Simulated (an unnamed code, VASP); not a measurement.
## One calculation of Mg3CO3, two programs

The input INCAR:

```
  PREC = Accurate
  ENCUT = 520
  EDIFF = 1E-6
  ISMEAR = 0
  SIGMA = 0.05
  LREAL = F
  LASPH = T
  NELM = 150
  ALGO = Normal
  ISIF = 2
  LWAVE = F
  LCHARG = F
  ISPIN = 2
  MAGMOM = 0 0 0 0 0 0 2
  LORBIT = 11
  LDIPOL = T
  IDIPOL = 3
  DIPOL = 0.5 0.5 0.334
  GGA = PE
  NBANDS = 27
```

Contents of KPOINTS:

```
regular mesh
0
Gamma
  9 9 1
```

The input POSCAR:

```
Mg3CO3
1.0
    3.0085896345      0.0000000000      0.0000000000
   -1.5042948172      2.6055150530      0.0000000000
    0.0000000000      0.0000000000     23.0789991983
O Mg C
3 3 1
Direct
    0.3333333333      0.6666666667      0.1733177408
    0.0000000000      0.0000000000      0.2797566348
    0.6666666667      0.3333333333      0.3878522578
    0.6666666667      0.3333333333      0.2265371878
    0.3333333333      0.6666666667      0.3281901435
    0.0000000000      0.0000000000      0.4367173425
    0.8888888889     -0.8888888889      0.5060444388
```

Input for the unnamed code:

```yaml
crystal:
  lattice:
    - [3.0085896345, 0.0, 0.0]
    - [-1.5042948172, 2.605515053, 0.0]
    - [0.0, 0.0, 23.0789991983]
  atoms:
    - { symbol: O, position: [0.3333333333, 0.6666666667, 0.1733177408] }
    - { symbol: Mg, position: [0.6666666667, 0.3333333333, 0.2265371878] }
    - { symbol: O, position: [0.0, 0.0, 0.2797566348] }
    - { symbol: Mg, position: [0.3333333333, 0.6666666667, 0.3281901435] }
    - { symbol: O, position: [0.6666666667, 0.3333333333, 0.3878522578] }
    - { symbol: Mg, position: [0.0, 0.0, 0.4367173425] }
    - { symbol: C, position: [0.8888888889, -0.8888888889, 0.5060444388], spin: 2.0 }
basis:
  ecutwfc: 420
kpoints:
  mp_grid: { grid: [9, 9, 1] }
hamiltonian:
  xc: pbe
  pseudopotentials: { kind: paw, paw: { folder: soft_1 } }
scf:
  occupations: { method: gaussian, width: 0.05 }
output:
  forces: true
  eigenvalues: true
  populations: true
magnetization:
  spin_polarized: true
efield:
  axis: 3
  dipole_correction: true
  ramp_width: 0.04
```

Alike in both runs: task single point; functional PBE; k mesh 9 × 9 × 1; occupations gaussian, width 0.05 eV; collinear spin.

|  | VASP | unnamed code |
| --- | --- | --- |
| version | VASP 6.6.1 | unnamed code |
| potentials or method | VASP PAW PBE potentials, release 64 (O, Mg, C) | scalar-relativistic, plane waves, PAW |
| plane-wave cutoff (eV) | 520 | 420 |
| valence electrons in the cell | 28 | 52 |

```tsv
	VASP	unnamed code	unnamed code less VASP
gap on the k mesh at the Fermi level (eV)	none	none	-
rms of the force components (eV/Å)	2.723	2.621	-0.1018
net moment per atom (μB)	0.18	0.06	-0.123
size of the moment on the site where the two differ most (μB)	0.00	0.79	+0.785
```

The net moments are unlike, so the other rows may belong to different states. Site moments also hang on the region over which each program counts them. A gap of «none» marks a metal or a gap that the smearing closes. VASP's potentials hold 28 valence electrons a cell and the unnamed code's 52, so a difference there can come from the potentials and not from the codes. The unnamed code's warnings: vacuum below fermi.

How long it took:

|  | unnamed code | VASP |
| --- | --- | --- |
| wall time | 15 s | not given |
| run on | 2 threads | 1 core |
| processor | AMD EPYC 9R45 (Zen 5) | AMD EPYC 7571 |
| launch command | `dft run input.yaml --threads 2 --pin off --max-ram 6144MiB --backend cpu --events-out ev --progress --plain --runs-dir out` | `mpirun -np 1 vasp_std > vasp.out` |

Each run was timed once on a host shared with other jobs, which can slow it. A run may also have computed things that aren't shown. The unnamed code was a development build.
